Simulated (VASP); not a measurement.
# Co in VASP: further runs

Runs on Co. Level: PBE. Tasks: single point.

Everything below comes from runs of VASP 6.6.1. Logs are shortened: lines on timing, memory, paths and dates and some standing lists are left out, and cuts for length are marked.

## 1. The cell of the first run

The cell holds a slab with vacuum, 3 atoms: a = 2.500 Å, b = 2.500 Å, c = 17.082 Å, α = 90.00°, β = 90.00°, γ = 120.00°.

## 2. Single point, PBE, collinear spin, ferromagnetic start

INCAR reads:

```
  PREC = Accurate
  ENCUT = 520
  EDIFF = 1E-6
  ISMEAR = -1
  SIGMA = 0.03
  LREAL = False
  LASPH = True
  NELM = 200
  ALGO = Normal
  ISIF = 2
  LWAVE = False
  LCHARG = False
  ISPIN = 2
  MAGMOM = 1.8 1.8 1.8
  LORBIT = 11
  LMAXMIX = 4
  GGA = PE
  NBANDS = 24
  GGA_COMPAT = False
  NELMDL = -8
```

KPOINTS reads:

```
Automatic mesh
0
Gamma
  5 5 1
```

POSCAR reads:

```
Co
1.0
    2.5000000000      0.0000000000      0.0000000000
   -1.2500000000      2.1650640000      0.0000000000
    0.0000000000      0.0000000000     17.0824830000
Co
3
Direct
    0.9964630000      0.9965560000      0.3823220000
    0.3264520000      0.6662370000      0.4985190000
    0.6699700000      0.3339420000      0.6211340000
```

Potentials or basis: VASP PAW PBE potentials, release 64 (Co).

The run is started by

```
$ cat potpaw_PBE.64/Co/POTCAR > POTCAR
$ mpirun -np 1 vasp_std > vasp.out
```

OUTCAR:

```text
PREC = Accurate
   ENCUT = 520
   EDIFF = 1E-6
   ISMEAR = -1
   LREAL = False
   LASPH = True
   NELM = 200
   ISIF = 2
   ISPIN = 2
   LORBIT = 11
   GGA = PE
   NELMDL = -8

 ion  position               nearest neighbor table
   1  0.996  0.997  0.382-   2 2.45   2 2.46   2 2.46
   2  0.326  0.666  0.499-   1 2.45   1 2.46   1 2.46   3 2.53   3 2.55   3 2.56
   3  0.670  0.334  0.621-   2 2.53   2 2.55   2 2.56

  LATTYP: Found a hexagonal cell.
 ALAT       =     2.5000000000
 C/A-ratio  =     6.8329932000

  Lattice vectors:

 A1 = (   2.5000000000,   0.0000000000,   0.0000000000)
 A2 = (  -1.2500000000,   2.1650640000,   0.0000000000)
 A3 = (   0.0000000000,   0.0000000000,  17.0824830000)

Analysis of symmetry for initial positions (statically):
=====================================================================
 Subroutine PRICEL returns:
 Original cell was already a primitive cell.

 Routine SETGRP: Setting up the symmetry group for a
 hexagonal supercell.

 Subroutine GETGRP returns: Found  1 space group operations
 (whereof  1 operations were pure point group operations)
 out of a pool of 24 trial point group operations.

The static configuration has the point symmetry C_1 .

Analysis of symmetry for dynamics (positions and initial velocities):
=====================================================================
 Subroutine PRICEL returns:
 Original cell was already a primitive cell.

 Routine SETGRP: Setting up the symmetry group for a
 hexagonal supercell.

 Subroutine GETGRP returns: Found  1 space group operations
 (whereof  1 operations were pure point group operations)
 out of a pool of 24 trial point group operations.

The dynamic configuration has the point symmetry C_1 .

Analysis of structural, dynamic, and magnetic symmetry:
=====================================================================
 Subroutine PRICEL returns:
 Original cell was already a primitive cell.

 Routine SETGRP: Setting up the symmetry group for a
 hexagonal supercell.

 Subroutine GETGRP returns: Found  1 space group operations
 (whereof  1 operations were pure point group operations)
 out of a pool of 24 trial point group operations.

The overall configuration has the point symmetry C_1 .

 Subroutine INISYM returns: Found  1 space group operations
 (whereof  1 operations are pure point group operations),
 and found     1 'primitive' translations

----------------------------------------------------------------------------------------

[... 105 lines left out ...]
  Thomas-Fermi vector in A             =   2.222244
   LORBIT       =     11    0 simple, 1 ext, 2 COOP (PROOUT), +10 PAW based schemes
   GGA     = PE    functional components
   LHFCALC =     F    Hartree Fock is set to
   AEXX    =    0.0000 exact exchange contribution
   IVDW    =     0    specifies the selected vdW correction
   LEPSILON=     F    determine dielectric tensor
   LRPA    =     F    only Hartree local field effects (RPA)
 spin polarized calculation
  energy-cutoff  :      520.00
  volume of cell :       92.46
 maximum number of plane-waves:      2511
   NGX =  9   NGY =  9   NGZ = 63

 number of electron      26.9999998 magnetization       5.1615215

 Free energy of the ion-electron system (eV)
  ---------------------------------------------------
  ext. energy  EPLUGINS =         0.00000000
  ---------------------------------------------------
  free energy    TOTEN  =       -19.50368264 eV

  energy without entropy =      -19.49262038  energy(sigma->0) =      -19.49815151

 E-fermi :   0.6879     XC(G=0):  -5.8953

 val. band max:        0.6641828628   @ k =  -0.2000  -0.4000   0.0000
 cond. band min:       0.7844074494   @ k =  -0.2000   0.4000   0.0000
 fundamental gap:      0.1202245866
 Fermi energy:         0.6879416536

 spin component 1

 k-point     1 :       0.0000    0.0000    0.0000
  band No.  band energies     occupation
      1      -7.4786      1.00000
      2      -5.5997      1.00000
      3      -4.4801      1.00000
      4      -2.1848      1.00000
      5      -2.0744      1.00000
      6      -1.9749      1.00000
[... 340 lines left out ...]
     23      11.5245      0.00000
     24      11.8903      0.00000
 Fermi energy:         0.6879416536

 spin component 2

 k-point     1 :       0.0000    0.0000    0.0000
  band No.  band energies     occupation
      1      -7.4150      1.00000
      2      -5.4599      1.00000
      3      -3.7596      1.00000
      4      -0.7778      1.00000
      5      -0.4799      1.00000
      6      -0.2180      1.00000
[... 340 lines left out ...]
     23      11.7696      0.00000
     24      12.2007      0.00000

------------------------ aborting loop because EDIFF is reached ----------------------------------------

  FORCE on cell =-STRESS in cart. coord.  units (eV):
  Direction    XX          YY          ZZ          XY          YZ          ZX
  --------------------------------------------------------------------------------------
  -------------------------------------------------------------------------------------
  Total       -2.0517662     -2.0666767     -1.5903695     -0.0020584     -0.0234889      0.0019573
  in kB      -35.5530373    -35.8114063    -27.5579482     -0.0356686     -0.4070166      0.0339159
  external PRESSURE =     -32.9741306 kB  Pullay stress =       0.0000000 kB

 VOLUME and BASIS-vectors are now :
 -----------------------------------------------------------------------------
  energy-cutoff  :      520.00
  volume of cell :       92.46
      direct lattice vectors                 reciprocal lattice vectors
     2.500000000  0.000000000  0.000000000     0.400000000  0.230940055  0.000000000
    -1.250000000  2.165064000  0.000000000     0.000000000  0.461880111  0.000000000
     0.000000000  0.000000000 17.082483000     0.000000000  0.000000000  0.058539499

 POSITION                                       TOTAL-FORCE (eV/Angst)
 -----------------------------------------------------------------------------------
      1.24546      2.15761      6.53101        -0.013819      0.009643      0.288162
     -0.01667      1.44245      8.51594         0.026002     -0.007305      0.196726
      1.25750      0.72301     10.61051        -0.012183     -0.002337     -0.484888
 -----------------------------------------------------------------------------------
    total drift:                               -0.000036      0.000396     -0.000701

  FREE ENERGIE OF THE ION-ELECTRON SYSTEM (eV)
  ---------------------------------------------------
  free  energy   TOTEN  =       -19.5036826402 eV

  energy  without entropy=      -19.4926203779  energy(sigma->0) =      -19.49815151

 total charge

# of ion       s       p       d       tot
------------------------------------------
    1        0.472   0.395   7.252   8.119
    2        0.481   0.506   7.248   8.235
    3        0.462   0.372   7.231   8.065
--------------------------------------------------
tot          1.415   1.274  21.731  24.420

 magnetization (x)

# of ion       s       p       d       tot
------------------------------------------
    1       -0.013  -0.031   1.776   1.732
    2       -0.009  -0.032   1.803   1.762
    3       -0.015  -0.034   1.800   1.750
--------------------------------------------------
tot         -0.037  -0.097   5.379   5.244
```

OSZICAR:

```text
N       E                     dE             d eps       ncg     rms          rms(c)
DAV:   1     0.174757012328E+03    0.17476E+03   -0.11508E+04  1248   0.112E+03
DAV:   2    -0.136646461390E+02   -0.18842E+03   -0.17437E+03  1264   0.252E+02
[... 26 lines left out ...]
DAV:  29    -0.195036162695E+02   -0.28977E-04   -0.15170E-05  1368   0.391E-02    0.926E-03
DAV:  30    -0.195036307921E+02   -0.14523E-04   -0.14978E-06  1096   0.139E-02    0.766E-03
DAV:  31    -0.195036451068E+02   -0.14315E-04   -0.10596E-06   992   0.125E-02    0.623E-03
DAV:  32    -0.195036663091E+02   -0.21202E-04   -0.51161E-07   920   0.832E-03    0.617E-03
DAV:  33    -0.195036802044E+02   -0.13895E-04   -0.57217E-07   920   0.954E-03    0.343E-03
DAV:  34    -0.195036817984E+02   -0.15941E-05   -0.19874E-07   992   0.470E-03    0.184E-03
DAV:  35    -0.195036826402E+02   -0.84175E-06   -0.45770E-08   936   0.277E-03
   1 F= -.19503683E+02 E0= -.19498152E+02  d E =-.110623E-01  mag=     5.1614
```

stdout:

```text
POSCAR found type information on POSCAR Co
 POSCAR found :  1 types and       3 ions
 scaLAPACK will be used
 LDA part: xc-table for (Slater+PW92), standard interpolation
 POSCAR, INCAR and KPOINTS ok, starting setup
 FFT: planning ... GRIDC
 FFT: planning ... GRID_SOFT
 FFT: planning ... GRID
 WAVECAR not read
 entering main loop
```

Wall time 2.8 min (1 thread of Intel Xeon (Emerald Rapids), shared host); peak memory 0.26 GiB.

Results:

- Free energy: -19.5037 eV
- Largest force: 0.485 eV/Å
- Net moment: 5.16 μB per cell
- Site moments: Co +1.73, +1.76, +1.75 μB
- Valence electrons inside the program's atomic spheres: Co 8.12, 8.23, 8.06

Forces in eV/Å, atoms in the order of the input:
```
Co  -0.014  0.010  0.288
Co   0.026 -0.007  0.197
Co  -0.012 -0.002 -0.485
```

Levels at points of the mesh, in eV from the Fermi level:
Spin up:
| k point | band 12 | band 13 | band 14 | band 15 | band 16 | band 17 | band 18 | band 19 | band 20 | band 21 |
| --- | --- | --- | --- | --- | --- | --- | --- | --- | --- | --- |
| (0.00, 0.00, 0.00) | -1.69 | -1.68 | -1.40 | -1.39 | -1.26 | -0.97 | -0.97 | 0.12 | 4.25 | 5.03 |
Spin down:
```csv
k point,band 7,band 8,band 9,band 10,band 11,band 12,band 13,band 14,band 15,band 16
"(0.00, 0.00, 0.00)",-0.91,-0.81,-0.80,-0.67,-0.65,-0.65,0.11,0.37,0.38,0.60
```

Caveat: the k points lie up to 0.58 Å⁻¹ apart; there is no dipole correction, which matters where the two faces differ.

## 3. Single point, PBE, collinear spin, ferromagnetic start

INCAR reads:

```
SYSTEM = Co
PREC = Accurate
ENCUT = 520
EDIFF = 1E-6
ISMEAR = -1
SIGMA = 0.03
LREAL = .False.
LASPH = .True.
NELM = 200
ALGO = Normal
ISIF = 2
LWAVE = .False.
LCHARG = .True.
ISPIN = 2
MAGMOM = 1.8 1.8 1.8
LORBIT = 11
LMAXMIX = 4
GGA = PE
LELF = .True.
LVHAR = .True.
NBANDS = 24
GGA_COMPAT = .False.
NELMDL = -8
```

KPOINTS reads:

```
regular mesh
0
Gamma
  5 5 1
  0 0 0
```

POSCAR is that of step 2.

Potentials or basis: VASP PAW PBE potentials, release 64 (Co).

The run is started by

```
$ cat potpaw_PBE.64/Co/POTCAR > POTCAR
$ mpirun -np 1 vasp_std > vasp.out
```

It took 3.1 min on 1 thread of Intel Xeon (Emerald Rapids), shared host; peak memory 0.26 GiB.

It converged, with:

- Free energy: -19.5037 eV
- Largest force: 0.485 eV/Å
- Net moment: 5.16 μB per cell
- Site moments: Co +1.73, +1.76, +1.75 μB
- Valence electrons inside the program's atomic spheres: Co 8.12, 8.23, 8.06

Forces on the atoms (eV/Å):
```
Co  -0.014  0.010  0.288
Co   0.026 -0.007  0.197
Co  -0.012 -0.002 -0.485
```

Levels at points of the mesh, in eV from the Fermi level:
Spin up:
```tsv
k point	band 13	band 14	band 15	band 16	band 17	band 18	band 19	band 20
(0.00, 0.00, 0.00)	-1.68	-1.40	-1.39	-1.26	-0.97	-0.97	0.12	4.25
```
Spin down:
```
           k point  band 7  band 8  band 9  band 10  band 11  band 12  band 13  band 14  band 15  band 16
(0.00, 0.00, 0.00)   -0.91   -0.81   -0.80    -0.67    -0.65    -0.65     0.11     0.37     0.38     0.60
```

Caveat: the k points lie up to 0.58 Å⁻¹ apart; there is no dipole correction, which matters where the two faces differ.
